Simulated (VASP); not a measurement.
Set up this calculation in VASP 6.6.1, as the native input.

- Task: single point
- Functional: LDA
- Potentials or basis: VASP PAW LDA potentials, release 64 (B, N, Ge_d)
- Cutoff: 520 eV
- k mesh: 1 × 1 × 1
- Occupations: gaussian, width 0.05 eV
- Spin: no spin polarisation
- Dipole correction: no
- Further INCAR settings: LREAL = Auto; ALGO = Normal; EDIFF = 1e-06; NBANDS = 93; NELMDL = -8

The structure of GeB16N16 lies in POSCAR:

```
GeB16N16
1.0
   10.0400000000      0.0000000000      0.0000000000
   -5.0200000000      8.6948950000      0.0000000000
    0.0000000000      0.0000000000     13.0000000000
B N Ge
16 16 1
Direct
    0.0028222753      0.0001734351      0.0773174615
    0.0007178027      0.2493318206      0.0812754615
    0.0022802469      0.5020413703      0.0709628462
    0.0021565813      0.7507117682      0.0712197692
    0.2526733834      0.0002174839      0.0726873846
    0.2545176512      0.2489221549      0.0801973846
    0.2482454000      0.5047186884      0.0936900769
    0.2512270533      0.7507222341      0.0718806923
    0.5023761211     -0.0003557260      0.0764867692
    0.5032483178      0.2496803009      0.0694190769
    0.5028568095      0.4987891171      0.0773770769
    0.5025273664      0.7502949719      0.0845683846
    0.7520646978     -0.0000445089      0.0790123846
    0.7527594435      0.2502627116      0.0752106154
    0.7521875275      0.5000899953      0.0711610000
    0.7522023208      0.7500474704      0.0772050000
    0.1692180719      0.0828008849      0.0760566923
    0.1700959817      0.3325608877      0.0859799231
    0.1667554050      0.5863932802      0.0691999231
    0.1686617934      0.8344038657      0.0703456154
    0.4196253697      0.0828838071      0.0724752308
    0.4209894210      0.3325856149      0.0679317692
    0.4194878461      0.5819760906      0.0894907692
    0.4188345519      0.8327043627      0.0795882308
    0.6694087914      0.0834161885      0.0774505385
    0.6700135474      0.3332892462      0.0710345385
    0.6689549043      0.5833934740      0.0743679231
    0.6687740388      0.8333428983      0.0807157692
    0.9191764398      0.0836640350      0.0793857692
    0.9200566292      0.3341598720      0.0774918462
    0.9181150134      0.5841272379      0.0697860000
    0.9186049468      0.8338318059      0.0751096923
    0.2608573912      0.4171617944      0.2416109231
```

These files were run (other wordings do the same):

INCAR

```
PREC = Accurate ; ENCUT = 520
EDIFF = 1E-6 ; ISMEAR = 0
SIGMA = 0.05 ; LREAL = Auto
LASPH = T ; NELM = 120
ALGO = Normal ; ISIF = 2
LWAVE = F ; LCHARG = F
GGA = CA ; NBANDS = 93
GGA_COMPAT = F ; NELMDL = -8
```

KPOINTS

```
regular mesh
0
Gamma
  1 1 1
```

Potentials or basis: VASP PAW LDA potentials, release 64 (B, N, Ge_d).

The run is started by

```console
$ cat potpaw_LDA.64/B/POTCAR potpaw_LDA.64/N/POTCAR potpaw_LDA.64/Ge_d/POTCAR > POTCAR
$ mpirun -np 1 vasp_gam > vasp.out
```

It gave:

```
Largest force : 0.084 eV/Å
```

Caveat: the k points lie up to 0.72 Å⁻¹ apart; there is no dipole correction, which matters where the two faces differ.

Wall time 4.8 min on 1 thread of Intel Xeon 8481C, on a shared host, peak memory 0.76 GiB.
